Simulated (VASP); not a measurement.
# FeB4 (Pnnm) in VASP: further runs

Runs on FeB4. Level: LDA. Tasks: single point, relaxation of cell and atoms.

All numbers are computed with VASP 6.6.1; they aren't measurements. Logs are shortened: lines on timing, memory, paths and dates and some standing lists are left out, and cuts for length are marked.

**1. The cell of the first run**

Symmetry: Pnnm, No. 58, orthorhombic system. Conventional cell: a = 4.429 Å, b = 5.228 Å, c = 2.963 Å, α = 90.00°, β = 90.00°, γ = 90.00°. Fe (site symmetry 2/m) has 12 B at 1.97 to 2.20 Å within 2.6 Å. Within 2.2 Å of B (site symmetry m) lie 4 B at 1.69 to 1.85 Å and 3 Fe at 1.97 to 2.09 Å. Within 2.3 Å of B (site symmetry m) lie 5 B at 1.69 to 1.95 Å and 3 Fe at 2.08 to 2.20 Å.

**2. Single point, LDA**

The input, INCAR:

```
SYSTEM = FeB4
ALGO = Normal ; EDIFF = 1E-6
ENCUT = 520 ; GGA = CA
ISIF = 2 ; ISMEAR = 0
LASPH = .TRUE. ; LCHARG = .FALSE.
LREAL = .FALSE. ; LWAVE = .FALSE.
NBANDS = 31 ; NELM = 100
PREC = Accurate ; SIGMA = 0.1
```

The input, KPOINTS:

```
k-points
0
G
  4 4 6
  0 0 0
```

The input, POSCAR:

```
FeB4
1.0
    4.4288852116      0.0000000000      0.0000000000
    0.0000000000      5.2275999994      0.0000000000
    0.0000000000      0.0000000000      2.9632279173
Fe B
2 8
Direct
    0.0000000000      0.0000000000      0.0000000000
    0.5000000000      0.5000000000      0.5000000000
    0.2495647461      0.3122390747      0.0000000000
    0.7504352539      0.6877609253      0.0000000000
    0.7495647461      0.1877609253      0.5000000000
    0.2504352539      0.8122390747      0.5000000000
    0.3371169207      0.1261542228      0.5000000000
    0.6628830793      0.8738457772      0.5000000000
    0.8371169207      0.3738457772      0.0000000000
    0.1628830793      0.6261542228      0.0000000000
```

Potentials or basis: VASP PAW LDA potentials, release 64 (Fe, B).

On the command line:

```bash
$ cat potpaw_LDA.64/Fe/POTCAR potpaw_LDA.64/B/POTCAR > POTCAR
$ mpirun -np 1 vasp_std > vasp.out
```

OUTCAR:

```text
SYSTEM = FeB4
   EDIFF = 1E-6
   ENCUT = 520
   GGA = CA
   ISIF = 2
   ISMEAR = 0
   LASPH = .TRUE.
   LREAL = .FALSE.
   NELM = 100
   PREC = Accurate

 ion  position               nearest neighbor table
   1  0.000  0.000  0.000-   3 1.97   4 1.97   9 2.08  10 2.08   5 2.09   6 2.09   5 2.09   6 2.09
                             7 2.20   8 2.20   7 2.20   8 2.20
   2  0.500  0.500  0.500-   5 1.97   6 1.97   7 2.08   8 2.08   3 2.09   4 2.09   3 2.09   4 2.09
                             9 2.20  10 2.20   9 2.20  10 2.20
   3  0.250  0.312  0.000-  10 1.69   7 1.81   7 1.81   9 1.85   1 1.97   2 2.09   2 2.09
   4  0.750  0.688  0.000-   9 1.69   8 1.81   8 1.81  10 1.85   1 1.97   2 2.09   2 2.09
   5  0.750  0.188  0.500-   8 1.69   9 1.81   9 1.81   7 1.85   2 1.97   1 2.09   1 2.09
   6  0.250  0.812  0.500-   7 1.69  10 1.81  10 1.81   8 1.85   2 1.97   1 2.09   1 2.09
   7  0.337  0.126  0.500-   6 1.69   3 1.81   3 1.81   5 1.85   8 1.95   2 2.08   1 2.20   1 2.20

   8  0.663  0.874  0.500-   5 1.69   4 1.81   4 1.81   6 1.85   7 1.95   2 2.08   1 2.20   1 2.20

   9  0.837  0.374  0.000-   4 1.69   5 1.81   5 1.81   3 1.85  10 1.95   1 2.08   2 2.20   2 2.20

  10  0.163  0.626  0.000-   3 1.69   6 1.81   6 1.81   4 1.85   9 1.95   1 2.08   2 2.20   2 2.20

  LATTYP: Found a simple orthorhombic cell.
 ALAT       =     2.9632279173
 B/A-ratio  =     1.4946151073
 C/A-ratio  =     1.7641572452

  Lattice vectors:

 A1 = (   0.0000000000,   0.0000000000,   2.9632279173)
 A2 = (   4.4288852116,   0.0000000000,   0.0000000000)
 A3 = (   0.0000000000,   5.2275999994,   0.0000000000)

Analysis of symmetry for initial positions (statically):
=====================================================================
 Subroutine PRICEL returns:
 Original cell was already a primitive cell.

 Routine SETGRP: Setting up the symmetry group for a
 simple orthorhombic supercell.

 Subroutine GETGRP returns: Found  8 space group operations
 (whereof  4 operations were pure point group operations)
 out of a pool of  8 trial point group operations.

The static configuration has the point symmetry C_2h.
 The point group associated with its full space group is D_2h.

Analysis of symmetry for dynamics (positions and initial velocities):
=====================================================================
 Subroutine PRICEL returns:
 Original cell was already a primitive cell.

 Routine SETGRP: Setting up the symmetry group for a
 simple orthorhombic supercell.

 Subroutine GETGRP returns: Found  8 space group operations
 (whereof  4 operations were pure point group operations)
 out of a pool of  8 trial point group operations.

The dynamic configuration has the point symmetry C_2h.
 The point group associated with its full space group is D_2h.

 Subroutine INISYM returns: Found  8 space group operations
 (whereof  4 operations are pure point group operations),
 and found     1 'primitive' translations

----------------------------------------------------------------------------------------

                                     Primitive cell

  volume of cell :      68.6060

  direct lattice vectors                    reciprocal lattice vectors
     4.428885212  0.000000000  0.000000000     0.225790453  0.000000000  0.000000000
     0.000000000  5.227599999  0.000000000     0.000000000  0.191292371  0.000000000
     0.000000000  0.000000000  2.963227917     0.000000000  0.000000000  0.337469823

  length of vectors
     4.428885212  5.227599999  2.963227917     0.225790453  0.191292371  0.337469823

  position of ions in fractional coordinates (direct lattice)
     0.000000000  0.000000000  0.000000000
     0.500000000  0.500000000  0.500000000
     0.249564746  0.312239075  0.000000000
     0.750435254  0.687760925  0.000000000
     0.749564746  0.187760925  0.500000000
     0.250435254  0.812239075  0.500000000
     0.337116921  0.126154223  0.500000000
     0.662883079  0.873845777  0.500000000
     0.837116921  0.373845777  0.000000000
     0.162883079  0.626154223  0.000000000

  ion indices of the primitive-cell ions
   primitive index   ion index
                 1           1
                 2           2
                 3           3
                 4           4
                 5           5
                 6           6
                 7           7
                 8           8
                 9           9
                10          10

----------------------------------------------------------------------------------------

 KPOINTS: k-points

Automatic generation of k-mesh.
 Grid dimensions read from file:
 generate k-points for:    4    4    6

 Generating k-lattice:

  Cartesian coordinates                     Fractional coordinates (reciprocal lattice)
     0.056447613  0.000000000  0.000000000     0.250000000  0.000000000  0.000000000
     0.000000000  0.047823093  0.000000000     0.000000000  0.250000000  0.000000000
     0.000000000  0.000000000  0.056244970     0.000000000  0.000000000  0.166666667

  Length of vectors
     0.056447613  0.047823093  0.056244970

  Shift w.r.t. Gamma in fractional coordinates (k-lattice)
     0.000000000  0.000000000  0.000000000

 Subroutine IBZKPT returns following result:
 ===========================================

 Found     36 irreducible k-points:

 Following reciprocal coordinates:
            Coordinates               Weight
  0.000000  0.000000  0.000000      1.000000
  0.250000  0.000000  0.000000      2.000000
  0.500000  0.000000  0.000000      1.000000
  0.000000  0.250000  0.000000      2.000000
  0.250000  0.250000  0.000000      4.000000
  0.500000  0.250000  0.000000      2.000000
[... 16 lines left out ...]
  0.250000  0.250000  0.333333      8.000000
  0.500000  0.250000  0.333333      4.000000
 [... further k-points ...]
   k-points           NKPTS =     36   k-points in BZ     NKDIM =     36   number of bands    NBANDS=     31
   number of dos      NEDOS =    301   number of ions     NIONS =     10
   total plane-waves  NPLWV =  34560
   dimension x,y,z NGX =    36 NGY =   40 NGZ =   24
   dimension x,y,z NGXF=    72 NGYF=   80 NGZF=   48
   ions per type =               2   8
   NGX,Y,Z   is equivalent  to a cutoff of  13.51, 12.72, 13.46 a.u.
   NGXF,Y,Z  is equivalent  to a cutoff of  27.03, 25.44, 26.93 a.u.
 SYSTEM =  FeB4
   PREC   = accura    normal or accurate (medium, high low for compatibility)
   ISTART =      0    job   : 0-new  1-cont  2-samecut
   ICHARG =      2    charge: 1-file 2-atom 10-const
   ISPIN  =      1    spin polarized calculation?
   LNONCOLLINEAR =      F non collinear calculations
   LSORBIT =      F    spin-orbit coupling
   LASPH  =      T    aspherical Exc in radial PAW
   ENCUT  =  520.0 eV  38.22 Ry    6.18 a.u.   8.23  9.72  5.51*2*pi/ulx,y,z
   NELM   =    100;   NELMIN=  2; NELMDL= -5     # of ELM steps
   EDIFF  = 0.1E-05   stopping-criterion for ELM
   LREAL  =      F    real-space projection
   EDIFFG = 0.1E-04   stopping-criterion for IOM
   NSW    =      0    number of steps for IOM
   IBRION =     -1    ionic relax: 0-MD 1-quasi-New 2-CG
   NFREE  =      0    steps in history (QN), initial steepest desc. (CG)
   ISIF   =      2    stress and relaxation
   ISYM   =      2    0-nonsym 1-usesym 2-fastsym
   POTIM  = 0.5000    time-step for ionic-motion
   TEBEG  =    0.0;   TEEND  =   0.0 temperature during run
   PSTRESS=    0.0 pullay stress
   NELECT =      40.0000    total number of electrons
   NUPDOWN=      -1.0000    fix difference up-down
   EMIN   =  10.00;   EMAX   =-10.00  energy-range for DOS
   EFERMI =   0.00;   METHOD = LEGACY
   ISMEAR =     0;   SIGMA  =   0.10  broadening in eV -4-tet -1-fermi 0-gaus
   EFERMI_NEDOS =   21; number of points for ismear=-14 and -15
   IALGO  =     38    algorithm
   IMIX   =      4    mixing-type and parameters
     AMIX     =   0.40;   BMIX     =  1.00
     AMIX_MAG =   1.60;   BMIX_MAG =  1.00
  volume/ion in A,a.u.               =       6.86        46.30
  Fermi-wavevector in a.u.,A,eV,Ry     =   1.367648  2.584479 25.449154  1.870460
  Thomas-Fermi vector in A             =   2.493682
   LORBIT       =      0    0 simple, 1 ext, 2 COOP (PROOUT), +10 PAW based schemes
   GGA     = CA    functional components
   LHFCALC =     F    Hartree Fock is set to
   AEXX    =    0.0000 exact exchange contribution
   IVDW    =     0    specifies the selected vdW correction
   LEPSILON=     F    determine dielectric tensor
   LRPA    =     F    only Hartree local field effects (RPA)
 non-spin polarized calculation
 Gauss-broadening in eV      SIGMA  =   0.10
  energy-cutoff  :      520.00
  volume of cell :       68.61
 maximum number of plane-waves:      1876
 NGX is ok and might be reduce to    36
   NGX = 17   NGY = 19   NGZ = 11

 number of electron      40.0000010 magnetization

 Free energy of the ion-electron system (eV)
  ---------------------------------------------------
  ext. energy  EPLUGINS =         0.00000000
  ---------------------------------------------------
  free energy    TOTEN  =       -80.77903784 eV

  energy without entropy =      -80.76190704  energy(sigma->0) =      -80.77047244

 E-fermi :   8.7170     XC(G=0): -13.0606

 val. band max:        8.7122289193   @ k =   0.2500   0.0000   0.1667
 cond. band min:       8.7217219914   @ k =   0.2500   0.0000   0.3333
 fundamental gap:      0.0094930721
 Fermi energy:         8.7170290355

 k-point     1 :       0.0000    0.0000    0.0000
  band No.  band energies     occupation
      1      -7.2356      2.00000
      2      -3.4951      2.00000
      3      -3.0011      2.00000
      4      -1.0634      2.00000
      5      -0.7159      2.00000
      6       0.4826      2.00000
[... 23 lines left out ...]
     30      15.2499      0.00000
     31      15.8226      0.00000
[... 751 lines left out ...]
      1      -4.1683      2.00000
      2      -4.1683      2.00000
      3      -2.0212      2.00000
      4      -2.0212      2.00000
      5      -0.1662      2.00000
      6      -0.1662      2.00000
[... 23 lines left out ...]
     30      15.1253      0.00000
     31      16.2525      0.00000

 [... further k-points ...]

------------------------ aborting loop because EDIFF is reached ----------------------------------------

  FORCE on cell =-STRESS in cart. coord.  units (eV):
  Direction    XX          YY          ZZ          XY          YZ          ZX
  --------------------------------------------------------------------------------------
  -------------------------------------------------------------------------------------
  Total        0.2653768      0.4934660      0.4738345      0.0000000      0.0000000      0.0000000
  in kB        6.1974317     11.5240738     11.0656127      0.0000000      0.0000000      0.0000000
  external PRESSURE =       9.5957061 kB  Pullay stress =       0.0000000 kB

 VOLUME and BASIS-vectors are now :
 -----------------------------------------------------------------------------
  energy-cutoff  :      520.00
  volume of cell :       68.61
      direct lattice vectors                 reciprocal lattice vectors
     4.428885212  0.000000000  0.000000000     0.225790453  0.000000000  0.000000000
     0.000000000  5.227599999  0.000000000     0.000000000  0.191292371  0.000000000
     0.000000000  0.000000000  2.963227917     0.000000000  0.000000000  0.337469823

 POSITION                                       TOTAL-FORCE (eV/Angst)
 -----------------------------------------------------------------------------------
      0.00000      0.00000      0.00000        -0.000000     -0.000000      0.000000
      2.21444      2.61380      1.48161        -0.000000     -0.000000      0.000000
      1.10529      1.63226      0.00000        -0.004290      0.030617     -0.000000
      3.32359      3.59534      0.00000         0.004290     -0.030617      0.000000
      3.31974      0.98154      1.48161        -0.004290     -0.030617     -0.000000
      1.10915      4.24606      1.48161         0.004290      0.030617      0.000000
      1.49305      0.65948      1.48161         0.043672     -0.040461     -0.000000
      2.93583      4.56812      1.48161        -0.043672      0.040461      0.000000
      3.70749      1.95432      0.00000         0.043672      0.040461     -0.000000
      0.72139      3.27328      0.00000        -0.043672     -0.040461      0.000000
 -----------------------------------------------------------------------------------
    total drift:                                0.000000      0.000000      0.000000

  FREE ENERGIE OF THE ION-ELECTRON SYSTEM (eV)
  ---------------------------------------------------
  free  energy   TOTEN  =       -80.7790378362 eV

  energy  without entropy=      -80.7619070376  energy(sigma->0) =      -80.77047244
```

Run time: 41 s. Hardware: 1 thread of Intel Xeon 6975P-C (Granite Rapids), shared host; peak memory 0.19 GiB.

Results:

| Quantity | Value |
| --- | --- |
| Free energy | -80.7790 eV |
| Pressure | 1.0 GPa |
| Largest force | 0.060 eV/Å |
| Band gap on the k mesh | zero (bands 20 and 21 overlap by 0.81 eV) |

Forces in eV/Å, atoms in the order of the input:
```
Fe   0.000  0.000  0.000
Fe   0.000  0.000  0.000
B   -0.004  0.031  0.000
B    0.004 -0.031  0.000
B   -0.004 -0.031  0.000
B    0.004  0.031  0.000
B    0.044 -0.040  0.000
B   -0.044  0.040  0.000
B    0.044  0.040  0.000
B   -0.044 -0.040  0.000
```

Caveat: the run has no spin polarisation. Spin polarisation is off, so any magnetic state and its effect on volume and gap are missing.

**3. Single point, LDA**

This run uses another cell than the first one, of 7.28 Å³/atom.

The input, INCAR:

```
ALGO = Normal
EDIFF = 1E-6
ENCUT = 520
GGA = CA
ISIF = 2
ISMEAR = 0
LASPH = True
LCHARG = True
LELF = True
LREAL = False
LVHAR = True
LWAVE = False
NBANDS = 31
NELM = 60
PREC = Accurate
SIGMA = 0.1
```

The input, KPOINTS:

```
k-points
0
Gamma
  4 4 6
```

The input, POSCAR:

```
FeB4
1.0
    4.5786000000      0.0000000000      0.0000000000
    0.0000000000      5.2981000000      0.0000000000
    0.0000000000      0.0000000000      2.9991000000
Fe B
2 8
Direct
    0.0000000000      0.0000000000      0.0000000000
    0.5000000000      0.5000000000      0.5000000000
    0.2487000000      0.3123000000      0.0000000000
    0.7513000000      0.6877000000      0.0000000000
    0.7487000000      0.1877000000      0.5000000000
    0.2513000000      0.8123000000      0.5000000000
    0.3411000000      0.1263000000      0.5000000000
    0.6589000000      0.8737000000      0.5000000000
    0.8411000000      0.3737000000      0.0000000000
    0.1589000000      0.6263000000      0.0000000000
```

Potentials or basis: VASP PAW LDA potentials, release 64 (Fe, B).

On the command line:

```bash
$ cat potpaw_LDA.64/Fe/POTCAR potpaw_LDA.64/B/POTCAR > POTCAR
$ mpirun -np 1 vasp_std > vasp.out
```

Run time: 39 s. Hardware: 1 thread of Intel Xeon 6975P-C (Granite Rapids), shared host; peak memory 0.19 GiB.

The run converged. Its results:

| Item | Value |
| --- | --- |
| Free energy | -80.5768 eV |
| Pressure | -15.1 GPa |
| Largest force | 0.059 eV/Å |
| Band gap on the k mesh | zero (bands 20 and 21 overlap by 0.87 eV) |

Forces in eV/Å, atoms in the order of the input:
```
Fe   0.000  0.000  0.000
Fe   0.000  0.000  0.000
B   -0.001  0.059  0.000
B    0.001 -0.059  0.000
B   -0.001 -0.059  0.000
B    0.001  0.059  0.000
B   -0.044  0.027  0.000
B    0.044 -0.027  0.000
B   -0.044 -0.027  0.000
B    0.044  0.027  0.000
```

Stress tensor (GPa, compression positive):
```
-16.64   0.00   0.00
  0.00 -16.78   0.00
  0.00   0.00 -12.02
```

Levels at points of the mesh, in eV from the Fermi level:
| k point | band 18 | band 19 | band 20 | band 21 | band 22 | band 23 |
| --- | --- | --- | --- | --- | --- | --- |
| (0.00, 0.00, 0.00) | -1.83 | -1.16 | 0.25 | 1.06 | 1.16 | 2.26 |
| (0.50, 0.00, 0.00) | -1.81 | -0.15 | -0.15 | 0.32 | 0.32 | 1.93 |
| (0.00, 0.50, 0.00) | -1.71 | -0.48 | -0.48 | 0.23 | 0.23 | 2.13 |
| (0.50, 0.50, 0.00) | -1.97 | -1.39 | -1.39 | 0.39 | 0.39 | 1.60 |
| (0.00, 0.00, 0.50) | -2.07 | -0.60 | -0.60 | 0.22 | 0.22 | 0.54 |
| (0.50, 0.00, 0.50) | -1.97 | -0.57 | -0.57 | 0.67 | 0.67 | 0.91 |
| (0.00, 0.50, 0.50) | -2.87 | -0.61 | -0.61 | 0.31 | 0.31 | 1.19 |
| (0.50, 0.50, 0.50) | -2.31 | -0.64 | -0.64 | -0.42 | -0.42 | 2.57 |

Caveat: the cell stands under tension; the run has no spin polarisation. Spin polarisation is off, so any magnetic state and its effect on volume and gap are missing.

[end of part 1 of 2]

The gap in the log of VASP goes by the Fermi energy; the results here count the filled bands.